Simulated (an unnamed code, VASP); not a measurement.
## One calculation of AlN, two programs

File INCAR:

```
  PREC = Accurate
  ENCUT = 520
  EDIFF = 1E-7
  ISMEAR = 0
  SIGMA = 0.05
  LREAL = False
  LASPH = True
  NELM = 100
  ALGO = Normal
  ISIF = 2
  LWAVE = False
  LCHARG = False
  NBANDS = 16
```

Contents of KPOINTS:

```
Automatic mesh
0
Gamma
  9 9 6
```

POSCAR

```
AlN
1.0
    3.2758593918      0.0000000000      0.0000000000
   -1.6379296959      2.8369774526      0.0000000000
    0.0000000000      0.0000000000      4.1006874222
Al N
2 2
Direct
    0.3333333333      0.6666666667      0.7773448474
    0.6666666667      0.3333333333      0.2773448474
    0.3333333333      0.6666666667      0.1973259047
    0.6666666667      0.3333333333      0.6973259047
```

Input for the unnamed code:

```yaml
crystal:
  lattice:
    - [3.2758593918, 0.0, 0.0]
    - [-1.6379296959, 2.8369774526, 0.0]
    - [0.0, 0.0, 4.1006874222]
  atoms:
    - { symbol: Al, position: [0.3333333333, 0.6666666667, 0.7773448474] }
    - { symbol: Al, position: [0.6666666667, 0.3333333333, 0.2773448474] }
    - { symbol: "N", position: [0.3333333333, 0.6666666667, 0.1973259047] }
    - { symbol: "N", position: [0.6666666667, 0.3333333333, 0.6973259047] }
basis:
  ecutwfc: 520.0
kpoints:
  mp_grid: { grid: [9, 9, 6] }
hamiltonian:
  xc: lda
  pseudopotentials: { kind: paw, paw: { folder: soft_1 } }
scf:
  occupations: { method: gaussian, width: 0.05 }
output:
  forces: true
  stress: true
  eigenvalues: true
```

Change from the starting cell: mode 4 frozen in at -0.216 Å, equal normal strain along x, y and z +0.0000.

Alike in both runs: task single point; functional LDA; k mesh 9 × 9 × 6; occupations gaussian, width 0.05 eV; no spin polarisation.

|  | VASP | unnamed code |
| --- | --- | --- |
| version | VASP 6.6.1 | unnamed code |
| potentials or method | VASP PAW LDA potentials, release 64 (Al, N), cutoff 520 eV | scalar-relativistic, plane waves, PAW |
| valence electrons in the cell | 16 | 16 |

The unnamed code gave:

| Quantity | Value |
| --- | --- |
| gap on the k mesh at the Fermi level (eV) | 4.04 |
| least direct gap on the mesh (eV) | 4.04 |
| pressure (GPa) | 13.3 |
| traceless stress, the component that is largest in VASP (GPa) | 40.02 |
| rms of the force components (eV/Å) | 1.784 |

Estimate VASP's values.

gap on the k mesh at the Fermi level (eV): 4.04; least direct gap on the mesh (eV): 4.04; pressure (GPa): 14.1; traceless stress, the component that is largest in VASP (GPa): 40.69; rms of the force components (eV/Å): 1.833.

LDA's correlation is that of Perdew and Zunger in VASP and of Perdew and Wang (1992) in the unnamed code. Atom by atom the forces differ by 0.049 eV/Å (rms over components).

Time and hardware:

|  | unnamed code | VASP |
| --- | --- | --- |
| wall time | 1 s | not given |
| run on | 1 thread | 1 core |
| processor | AMD EPYC 9R45 (Zen 5) | Intel Xeon 8259CL |
| launch command | `dft run input.yaml --threads 1 --pin off --max-ram 2048MiB --backend cpu --events-out ev --progress --plain --runs-dir out` | `mpirun -np 1 vasp_std > vasp.out` |

Each run was timed once on a host shared with other jobs, which can slow it. A time includes anything else that the run computed. The unnamed code was a development build.
